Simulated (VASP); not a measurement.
# SiC (P6_3mc) in VASP: elastic constants with PBE

Aim: the elastic constants of SiC with PBE.

All numbers are computed with VASP 6.6.1; they aren't measurements. Logs are shortened: lines on timing, memory, paths and dates and some standing lists are left out, and cuts for length are marked.

### Step 1. The cell of the first run

The structure is hexagonal, space group P6_3mc (No. 186). Conventional cell: a = 3.044 Å, b = 3.044 Å, c = 4.994 Å, α = 90.00°, β = 90.00°, γ = 120.00°. Within 2.5 Å of Si (site symmetry 3m) lie 4 C at 1.86 to 1.88 Å. C (site symmetry 3m) has 4 Si at 1.86 to 1.88 Å within 2.5 Å.

### Step 2. Elastic constants, PBE

INCAR reads:

```
PREC = Accurate
ENCUT = 600
EDIFF = 1E-8
ISMEAR = 0
SIGMA = 0.01
LREAL = False
LASPH = True
NELM = 80
ALGO = Normal
ISIF = 3
LWAVE = False
LCHARG = False
GGA = PE
NBANDS = 16
IBRION = 6
NFREE = 2
POTIM = 0.015
NSW = 1
```

KPOINTS reads:

```
Automatic mesh
0
Gamma
  12 12 6
```

POSCAR reads:

```
SiC
1.0
    3.0442778767      0.0000000000      0.0000000000
   -1.5221389383      2.6364219774      0.0000000000
    0.0000000000      0.0000000000      4.9940252691
Si C
2 2
Direct
    0.3333333333      0.6666666667      0.0046034502
    0.6666666667      0.3333333333      0.5046034502
    0.3333333333      0.6666666667      0.3803965498
    0.6666666667      0.3333333333      0.8803965498
```

Potentials or basis: VASP PAW PBE potentials, release 64 (Si, C).

Launch:

```console
> cat potpaw_PBE.64/Si/POTCAR potpaw_PBE.64/C/POTCAR > POTCAR
> mpirun -np 1 vasp_std > vasp.out
```

OUTCAR:

```text
PREC = Accurate
   ENCUT = 600
   EDIFF = 1E-8
   ISMEAR = 0
   LREAL = False
   LASPH = True
   NELM = 80
   ISIF = 3
   GGA = PE
   IBRION = 6
   NFREE = 2
   POTIM = 0.015
   NSW = 1

 ion  position               nearest neighbor table
   1  0.333  0.667  0.005-   4 1.86   4 1.86   4 1.86   3 1.88   2 3.05   2 3.05   2 3.05   2 3.05
                             2 3.05   2 3.05
   2  0.667  0.333  0.505-   3 1.86   3 1.86   3 1.86   4 1.88   1 3.05   1 3.05   1 3.05   1 3.05
                             1 3.05   1 3.05
   3  0.333  0.667  0.380-   2 1.86   2 1.86   2 1.86   1 1.88
   4  0.667  0.333  0.880-   1 1.86   1 1.86   1 1.86   2 1.88

  LATTYP: Found a hexagonal cell.
 ALAT       =     3.0442778767
 C/A-ratio  =     1.6404630166

  Lattice vectors:

 A1 = (   3.0442778767,   0.0000000000,   0.0000000000)
 A2 = (  -1.5221389383,   2.6364219774,   0.0000000000)
 A3 = (   0.0000000000,   0.0000000000,   4.9940252691)

Analysis of symmetry for initial positions (statically):
=====================================================================
 Subroutine PRICEL returns:
 Original cell was already a primitive cell.

 Routine SETGRP: Setting up the symmetry group for a
 hexagonal supercell.

 Subroutine GETGRP returns: Found 12 space group operations
 (whereof  6 operations were pure point group operations)
 out of a pool of 24 trial point group operations.

The static configuration has the point symmetry C_3v.
 The point group associated with its full space group is C_6v.

Analysis of symmetry for dynamics (positions and initial velocities):
=====================================================================
 Subroutine PRICEL returns:
 Original cell was already a primitive cell.

 Routine SETGRP: Setting up the symmetry group for a
 hexagonal supercell.

 Subroutine GETGRP returns: Found 12 space group operations
 (whereof  6 operations were pure point group operations)
 out of a pool of 24 trial point group operations.

The dynamic configuration has the point symmetry C_3v.
 The point group associated with its full space group is C_6v.

 Subroutine INISYM returns: Found 12 space group operations
 (whereof  6 operations are pure point group operations),
 and found     1 'primitive' translations

----------------------------------------------------------------------------------------

                                     Primitive cell

  volume of cell :      40.0821

  direct lattice vectors                    reciprocal lattice vectors
     3.044277877  0.000000000  0.000000000     0.328485125  0.189650976  0.000000000
    -1.522138938  2.636421977  0.000000000     0.000000000  0.379301951  0.000000000
     0.000000000  0.000000000  4.994025269     0.000000000  0.000000000  0.200239275

  length of vectors
     3.044277877  3.044277877  4.994025269     0.379301951  0.379301951  0.200239275

  position of ions in fractional coordinates (direct lattice)
     0.333333333  0.666666667  0.004603450
     0.666666667  0.333333333  0.504603450
     0.333333333  0.666666667  0.380396550
     0.666666667  0.333333333  0.880396550

  ion indices of the primitive-cell ions
   primitive index   ion index
                 1           1
[... 122 lines left out ...]
  free energy    TOTEN  =       -30.04972157 eV

  energy without entropy =      -30.04972157  energy(sigma->0) =      -30.04972157

------------------------ aborting loop because EDIFF is reached ----------------------------------------

  FORCE on cell =-STRESS in cart. coord.  units (eV):
  Direction    XX          YY          ZZ          XY          YZ          ZX
  --------------------------------------------------------------------------------------
  -------------------------------------------------------------------------------------
  Total        2.6964311      2.6964311      2.7003865      0.0000000     -0.0000000     -0.0000000
  in kB      107.7829222    107.7829222    107.9410290      0.0000000     -0.0000000     -0.0000000
  external PRESSURE =     107.8356245 kB  Pullay stress =       0.0000000 kB
[... 95 lines left out ...]
  FREE ENERGIE OF THE ION-ELECTRON SYSTEM (eV)
  ---------------------------------------------------
  free  energy   TOTEN  =       -29.9915070615 eV

  energy  without entropy=      -29.9915070615  energy(sigma->0) =      -29.99150706

[... ionic steps 4 to 18 ...]

--------------------------------------- Ionic step       19  -------------------------------------------

 number of electron      15.9999998 magnetization

------------------------ aborting loop because EDIFF is reached ----------------------------------------
[... 71 lines left out ...]
--------------------------------------- Ionic step       21  -------------------------------------------

 number of electron      15.9999998 magnetization

 Free energy of the ion-electron system (eV)
  ---------------------------------------------------
  ext. energy  EPLUGINS =         0.00000000
  ---------------------------------------------------
  free energy    TOTEN  =       -30.04673733 eV

  energy without entropy =      -30.04673733  energy(sigma->0) =      -30.04673733

 E-fermi :   8.6904     XC(G=0): -11.4884

 val. band max:        8.6408022763   @ k =   0.0000   0.0000   0.0000
 cond. band min:      10.8065569093   @ k =   0.3333   0.3333   0.0000
 fundamental gap:      2.1657546330
 Fermi energy:         8.6904174381

 k-point     1 :       0.0000    0.0000    0.0000
  band No.  band energies     occupation
      1      -7.2020      2.00000
      2      -3.5022      2.00000
      3      -0.2845      2.00000
      4       7.3007      2.00000
      5       7.3007      2.00000
      6       8.4647      2.00000
[... 433 lines left out ...]
      3       1.1916      2.00000
      4       2.8462      2.00000
      5       3.8111      2.00000
      6       5.7281      2.00000
[... 8 lines left out ...]
     15      20.2171      0.00000
     16      20.9522      0.00000

 [... further k-points ...]

------------------------ aborting loop because EDIFF is reached ----------------------------------------

  FORCE on cell =-STRESS in cart. coord.  units (eV):
  Direction    XX          YY          ZZ          XY          YZ          ZX
  --------------------------------------------------------------------------------------
  -------------------------------------------------------------------------------------
  Total        2.6055929      2.6055929      2.8880788      0.0000000      0.0000000      0.0000000
  in kB      104.1518976    104.1518976    115.4435504      0.0000000      0.0000000      0.0000000
  external PRESSURE =     107.9157819 kB  Pullay stress =       0.0000000 kB
[... 19 lines left out ...]
  FREE ENERGIE OF THE ION-ELECTRON SYSTEM (eV)
  ---------------------------------------------------
  free  energy   TOTEN  =       -30.0467373281 eV

  energy  without entropy=      -30.0467373281  energy(sigma->0) =      -30.04673733

 INTERNAL STRAIN TENSORS FROM STRAINED CELLS
 ============================================

 INTERNAL STRAIN TENSOR FOR ION    1 for displacements in x,y,z  (eV/Angst):
          X           Y           Z          XY          YZ          ZX
  --------------------------------------------------------------------------------
  x    -0.00000     0.00000    -0.00000    -9.38757    -0.00000    -6.87315
  y    -9.40614     9.43436     0.00000    -0.00002    -6.86667    -0.00001
  z    -6.14452    -6.15133    11.89695     0.00026    -0.00443    -0.00003

 INTERNAL STRAIN TENSORS FROM DISPLACED ATOMS
 ============================================

 INTERNAL STRAIN TENSOR FOR ION    1 for displacements in x,y,z  (eV/Angst):
          X           Y           Z          XY          YZ          ZX
  --------------------------------------------------------------------------------
  x    -0.00000     0.00000    -0.00000    -9.39500    -0.00000    -6.87393
  y    -9.39500     9.39500     0.00000     0.00000    -6.87393    -0.00000
  z    -6.12608    -6.12608    11.83093    -0.00000     0.00000    -0.00000

 INTERNAL STRAIN TENSOR FOR ION    4 for displacements in x,y,z  (eV/Angst):
          X           Y           Z          XY          YZ          ZX
  --------------------------------------------------------------------------------
  x     0.00000    -0.00000    -0.00000    11.17926     0.00000     6.87472
  y    11.17926   -11.17926     0.00000    -0.00000     6.87472     0.00000
  z     6.12691     6.12691   -11.83324     0.00000     0.00000     0.00000

 Eigenvectors and eigenvalues of the dynamical matrix
 ----------------------------------------------------

   1 f  =   25.806378 THz   162.146256 2PiTHz  860.808120 cm-1   106.726557 meV
             X         Y         Z           dx          dy          dz
     -0.000000  1.757615  0.022990    -0.000000   -0.000000    0.022601
      1.522139  0.878807  2.520002    -0.000000   -0.000000   -0.022601
     -0.000000  1.757615  1.899710     0.000000    0.000000   -0.706746
      1.522139  0.878807  4.396723     0.000000    0.000000    0.706746
[... 71 lines left out ...]
  12 f/i=    0.000525 THz     0.003297 2PiTHz    0.017505 cm-1     0.002170 meV
             X         Y         Z           dx          dy          dz
     -0.000000  1.757615  0.022990    -0.386696    0.447971    0.000000
      1.522139  0.878807  2.520002    -0.386696    0.447971    0.000000
     -0.000000  1.757615  1.899710    -0.252896    0.292970    0.000000
      1.522139  0.878807  4.396723    -0.252896    0.292970    0.000000

--------------------------------------------------------------------------------------------------------

 ELASTIC MODULI CONTR FROM IONIC RELAXATION (kBar)
 Direction    XX          YY          ZZ          XY          YZ          ZX
 --------------------------------------------------------------------------------
 XX        -633.6179    323.3374    299.6220     -0.0000      0.0000      0.0000
 YY         323.3374   -633.6179    299.6220     -0.0000     -0.0000     -0.0000
 ZZ         299.6220    299.6220   -578.6593      0.0000      0.0000     -0.0000
 XY          -0.0000     -0.0000      0.0000   -478.4777      0.0000     -0.0000
 YZ           0.0000     -0.0000      0.0000      0.0000   -181.4627     -0.0000
 ZX           0.0000     -0.0000     -0.0000      0.0000     -0.0000   -181.4627
 --------------------------------------------------------------------------------

 TOTAL ELASTIC MODULI (kBar)
 Direction    XX          YY          ZZ          XY          YZ          ZX
 --------------------------------------------------------------------------------
 XX        5384.1150   1284.7473    679.3351      0.0000      0.0000      0.0000
 YY        1284.7473   5384.1150    679.3351      0.0000     -0.0000     -0.0000
 ZZ         679.3351    679.3351   5847.1378      0.0000      0.0000     -0.0000
 XY           0.0000      0.0000      0.0000   2049.6839      0.0000     -0.0000
 YZ           0.0000     -0.0000      0.0000      0.0000   1552.4958      0.0000
 ZX           0.0000     -0.0000     -0.0000      0.0000      0.0000   1552.4958
 --------------------------------------------------------------------------------
```

Wall time 9.9 min (1 thread of Intel Xeon 6975P-C (Granite Rapids), shared host); peak memory 0.59 GiB.

Results:

```
Voigt bulk modulus                                      : 254 GPa
Highest phonon frequency at Γ, LO-TO splitting left out : 861 cm⁻¹
```

Phonon frequencies in cm⁻¹ (negative: imaginary):
```csv
q point,frequencies
"(0.000, 0.000, 0.000)",0 0 0 255 255 609 790 790 791 820 820 861
```

Elastic tensor in Voigt notation (GPa, in the Cartesian axes of the cell as first typed):
```
549 139  79   0   0   0
139 549  79   0   0   0
 79  79 595   0   0   0
  0   0   0 155   0   0
  0   0   0   0 155   0
  0   0   0   0   0 205
```

Clamped-ion elastic tensor (GPa):
```
613 107  49   0   0   0
107 613  49   0   0   0
 49  49 653   0   0   0
  0   0   0 173   0   0
  0   0   0   0 173   0
  0   0   0   0   0 253
```

Note on the elastic constants: the cell is under a pressure of 10.8 GPa, the mean of the first three numbers on OUTCAR's first "in kB" line. With IBRION = 6, VASP's tables follow a convention in which the nine constants of the upper-left block (C11, C12, …, C33) lack the cell's pressure, while stability, moduli and sound speeds follow from the slopes of stress against strain, which include it. So 10.8 GPa was added to those nine, and the others, such as C44, are unchanged. That makes C11 549 GPa in place of 538, and the Voigt bulk modulus 254 GPa in place of 243. The table in the OUTCAR excerpt is as VASP printed it.

Caveat: the cell is under stress, which shifts elastic constants.
